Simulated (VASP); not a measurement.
Ca2Sn2N: relaxation of cell and atoms with PBE

Crystal: Ca2Sn2N.

```
Ca Sn N
1.0
     4.27941    0.00000    0.00000
     0.00000    6.64626    0.00000
    -1.04663    0.00000    4.94655
Ca Sn N
2 2 1
Cartesian
  0.6094 4.8987 0.1213
  0.6094 1.7476 0.1213
  1.0526 0.0000 2.2713
  2.1883 3.3231 1.5158
  0.7093 0.0000 4.5330
```

The cell was generated, and may not be a known phase.

```yaml
Program: VASP 6.6.1
Task: relaxation of cell and atoms
Functional: PBE
Potentials_or_basis: VASP PAW PBE potentials, release 64 (Ca_sv, Sn_d, N)
Cutoff: 600 eV
k_mesh: 4 × 3 × 3
Occupations: gaussian, width 0.2 eV
Spin: no spin polarisation
Dipole_correction: no
Further_INCAR_settings: ALGO = Normal; EDIFF = 1e-06; IBRION = 2; EDIFFG = -0.08; NSW = 36; ISIF = 3
```

The relaxed volume is 23.55 Å³/atom. The relaxed cell is a = 3.385 Å, b = 6.729 Å, c = 5.170 Å, α = 90.00°, β = 89.58°, γ = 90.00°, the space group after relaxing (to 0.1 Å) is Pmm2 (No. 25) and the energy gained by relaxing is 914.0 meV/atom. The ionic steps are 30, the pressure after relaxing is 0.1 GPa and the largest force after relaxing is 0.016 eV/Å. The band gap on the k mesh is zero (an odd number of electrons rules out a gap without spin polarisation).

Forces in eV/Å, atoms in the order of the input:
```
Ca  -0.005 -0.005 -0.002
Ca  -0.005  0.005 -0.002
Sn  -0.004  0.000 -0.016
Sn  -0.002  0.000  0.016
N    0.015  0.000  0.004
```

Stress tensor (GPa, compression positive):
```
 0.01  0.00 -0.14
 0.00  0.00  0.00
-0.14  0.00  0.33
```

The path:
```
step  energy change (eV)  largest force (eV/Å)  pressure (GPa)  volume (Å³)
   1              0.0000                4.8964            5.63       140.69
   2             -2.3373                0.7038           -3.01       161.01
   3             -2.3399                0.6690           -3.08       161.64
   4             -2.6332                1.5359           -0.41       149.14
   5             -2.6549                2.2283            0.62       145.65
   6             -2.8328                1.7436            0.75       141.58
   7             -3.2067                2.2222            2.20       129.33
   8             -2.2704                5.1749           14.62       104.73
   9             -3.2011                2.8813            3.46       124.93
  10             -3.4688                2.6023            2.29       123.66
  11             -3.7599                1.6977            0.76       119.36
  12             -3.9391                1.3170            0.36       119.88
  13             -4.2641                0.6568            0.00       121.38
  14             -4.2839                1.2821            0.29       121.93
  15             -4.4152                0.6041           -0.42       123.00
  16             -4.4243                0.5389           -0.54       123.31
  17             -4.4534                0.3256           -0.40       122.22
  18             -4.4718                0.2404            0.01       120.36
  19             -4.4813                0.2100            0.18       119.97
  20             -4.4846                0.2048            0.34       119.60
  21             -4.4921                0.1933           -0.13       120.31
  22             -4.4960                0.1786           -0.74       121.29
  23             -4.5004                0.1763           -0.71       121.12
  24             -4.5125                0.1716           -0.61       120.63
  25             -4.5317                0.1621           -0.36       119.63
  26             -4.5450                0.3799            0.29       117.57
  27             -4.5542                0.3505            0.16       117.51
  28             -4.5577                0.3412            0.06       117.43
  29             -4.5652                0.2069            0.07       117.55
  30             -4.5698                0.0164            0.11       117.75
```

Final structure:
```yaml
crystal:
  lattice:
    - [3.36817, 0.00000, 0.33259]
    - [0.00000, 6.72886, 0.00000]
    - [-0.47051, 0.00000, 5.14888]
  atoms:
    - { symbol: Ca, position: [0.02589, 0.76259, 0.96006] }
    - { symbol: Ca, position: [0.02589, 0.23741, 0.96006] }
    - { symbol: Sn, position: [0.52991, 0.00000, 0.47449] }
    - { symbol: Sn, position: [0.52387, 0.50000, 0.44790] }
    - { symbol: N, position: [0.52567, 0.00000, 0.88853] }
```

Levels at points of the mesh, in eV from the Fermi level:
| k point | band 24 | band 25 | band 26 | band 27 | band 28 | band 29 |
| --- | --- | --- | --- | --- | --- | --- |
| (0.00, 0.00, 0.00) | -1.77 | -1.63 | -1.24 | 1.01 | 1.94 | 3.34 |
| (0.50, 0.00, 0.00) | -2.66 | -2.35 | -0.91 | -0.69 | 0.53 | 1.59 |

Wall time 40 min on 1 thread of Oxide Virtual Turin-like Processor, on a shared host, peak memory 0.3 GiB.

Caveat: the k points lie up to 0.46 Å⁻¹ apart in the final cell, too coarse for converged energies and pressures of a metal; the volume moved by over 15 % at a fixed basis, so the end points are rough; spin-orbit coupling is left out, which moves the levels of the heavy elements.
